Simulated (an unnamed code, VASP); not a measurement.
WS2 in VASP and in the unnamed code

The input INCAR:

```
SYSTEM = WS2
PREC = Accurate
ENCUT = 520
EDIFF = 1E-6
ISMEAR = 0
SIGMA = 0.05
LREAL = .False.
LASPH = .True.
NELM = 100
ALGO = Normal
ISIF = 2
LWAVE = .False.
LCHARG = .True.
LELF = .True.
LVHAR = .True.
NBANDS = 35
```

KPOINTS

```
Automatic mesh
0
Gamma
  12 12 4
  0 0 0
```

File POSCAR:

```
WS2
1.0
    3.1541676745      0.0000000000      0.0000000000
   -1.5770838372      2.7315893339      0.0000000000
    0.0000000000      0.0000000000     12.2592083320
W S
2 4
Direct
    0.3333333333      0.6666666667      0.2500000000
    0.6666666667      0.3333333333      0.7500000000
    0.3333333333      0.6666666667      0.6077145164
    0.6666666667      0.3333333333      0.1077145164
    0.3333333333      0.6666666667      0.8922854836
    0.6666666667      0.3333333333      0.3922854836
```

Input for the unnamed code:

```yaml
crystal:
  lattice:
    - [3.1541676745, 0.0, 0.0]
    - [-1.5770838372, 2.7315893339, 0.0]
    - [0.0, 0.0, 12.259208332]
  atoms:
    - { symbol: W, position: [0.3333333333, 0.6666666667, 0.25] }
    - { symbol: W, position: [0.6666666667, 0.3333333333, 0.75] }
    - { symbol: S, position: [0.3333333333, 0.6666666667, 0.6077145164] }
    - { symbol: S, position: [0.6666666667, 0.3333333333, 0.1077145164] }
    - { symbol: S, position: [0.3333333333, 0.6666666667, 0.8922854836] }
    - { symbol: S, position: [0.6666666667, 0.3333333333, 0.3922854836] }
basis:
  ecutwfc: 420
kpoints:
  mp_grid: { grid: [12, 12, 4] }
hamiltonian:
  xc: lda
  pseudopotentials: { kind: paw, paw: { folder: soft_1 } }
scf:
  occupations: { method: gaussian, width: 0.05 }
output:
  forces: true
  stress: true
  eigenvalues: true
```

Alike in both runs: task single point; functional LDA; k mesh 12 × 12 × 4; occupations gaussian, width 0.05 eV; no spin polarisation.

|  | VASP | unnamed code |
| --- | --- | --- |
| version | VASP 6.6.1 | unnamed code |
| potentials or method | VASP PAW LDA potentials, release 64 (W_sv, S) | scalar-relativistic, plane waves, PAW |
| plane-wave cutoff (eV) | 520 | 420 |
| valence electrons in the cell | 52 | 52 |

```tsv
	VASP	unnamed code	unnamed code less VASP
gap on the k mesh at the Fermi level (eV)	0.68	0.67	-0.008
least direct gap on the mesh (eV)	1.42	1.41	-0.002
pressure (GPa)	-18.2	-18.5	-0.25
traceless stress, the component that is largest in VASP (GPa)	-12.22	-12.23	-0.001
rms of the force components (eV/Å)	1.455	1.469	+0.0143
```

The unnamed code warns that its potentials were made for another functional, while VASP's fit it. LDA's correlation is that of Perdew and Zunger in VASP and of Perdew and Wang (1992) in the unnamed code. Atom by atom the forces differ by 0.014 eV/Å (rms over components).

Neither program's run includes spin-orbit coupling.

How long it took:

- unnamed code: 6.5 s of wall time on 2 threads of an Arm Neoverse V1, started by `dft run input.yaml --threads 2 --pin off --max-ram 4096MiB --backend cpu --events-out ev --progress --plain --runs-dir out`.

Each time is that of a single run on a shared host, so it is rough. A run may also have computed things that aren't shown. The unnamed code was a development build.
